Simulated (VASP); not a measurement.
Write the native input for VASP 6.6.1 that does the following.

```yaml
Task: relaxation of the atoms
Functional: PBE
Potentials_or_basis: VASP PAW PBE potentials, release 64 (Si, B)
Cutoff: 520 eV
k_mesh: 2 × 2 × 2
Occupations: fermi-dirac, width 0.05 eV
Spin: collinear spin
Starting_moments: "[0.0, 0.0, 0.0, 0.0, 0.0, 0.0, 0.0, 0.0, 0.0, 0.0, 0.0, 0.0, 0.0, 0.0, 0.0, 0.0, 1.0] μB"
Dipole_correction: no
Further_INCAR_settings: LREAL = Auto; ALGO = Normal; EDIFF = 1e-07; IBRION = 2; EDIFFG = -0.08; NSW = 45
```

The structure of Si16B (a cell with a defect) lies in POSCAR:

```
Si16B
1.0
    0.0000000000      5.4300000000      5.4300000000
    5.4300000000      0.0000000000      5.4300000000
    5.4300000000      5.4300000000      0.0000000000
Si B
16 1
Direct
    0.0000000000      0.0000000000      0.0000000000
    0.1250000000      0.1250000000      0.1250000000
    0.0000000000      0.0000000000      0.5000000000
    0.1250000000      0.1250000000      0.6250000000
    0.0000000000      0.5000000000      0.0000000000
    0.1250000000      0.6250000000      0.1250000000
    0.0000000000      0.5000000000      0.5000000000
    0.1250000000      0.6250000000      0.6250000000
    0.5000000000      0.0000000000      0.0000000000
    0.6250000000      0.1250000000      0.1250000000
    0.5000000000      0.0000000000      0.5000000000
    0.6250000000      0.1250000000      0.6250000000
    0.5000000000      0.5000000000      0.0000000000
    0.6250000000      0.6250000000      0.1250000000
    0.5000000000      0.5000000000      0.5000000000
    0.6250000000      0.6250000000      0.6250000000
    0.2473589000      0.7487179000      0.2521400000
```

These files were run (other wordings do the same):

INCAR

```
SYSTEM = Si16B
PREC = Accurate
ENCUT = 520
EDIFF = 1E-7
ISMEAR = -1
SIGMA = 0.05
LREAL = Auto
LASPH = .True.
NELM = 150
ALGO = Normal
ISIF = 2
LWAVE = .False.
LCHARG = .False.
ISPIN = 2
MAGMOM = 0 0 0 0 0 0 0 0 0 0 0 0 0 0 0 0 1
LORBIT = 11
GGA = PE
IBRION = 2
NSW = 45
EDIFFG = -0.08
KPAR = 2
```

KPOINTS

```
Automatic mesh
0
Gamma
  2 2 2
  0 0 0
```

Potentials or basis: VASP PAW PBE potentials, release 64 (Si, B).

The run is started by

```bash
$ cat potpaw_PBE.64/Si/POTCAR potpaw_PBE.64/B/POTCAR > POTCAR
$ mpirun -np 4 vasp_std > vasp.out
```

Results of the run:

```json
{
  "Energy gained by relaxing": "4.3 meV/atom",
  "Ionic steps": "5",
  "Pressure after relaxing": "3.1 GPa",
  "Largest force after relaxing": "0.023 eV/Å",
  "Net moment": "0.00 μB per cell",
  "Valence electrons inside the program's atomic spheres": "Si 1.69, 1.68, 1.70, 1.67 (each value once); B 1.59"
}
```

Caveat: the k points lie up to 0.50 Å⁻¹ apart.

Wall time 4.3 min on 4 MPI ranks on AMD EPYC 9R45 96-Core Processor (Zen 5), with other jobs on the host, peak memory 0.45 GiB a rank.
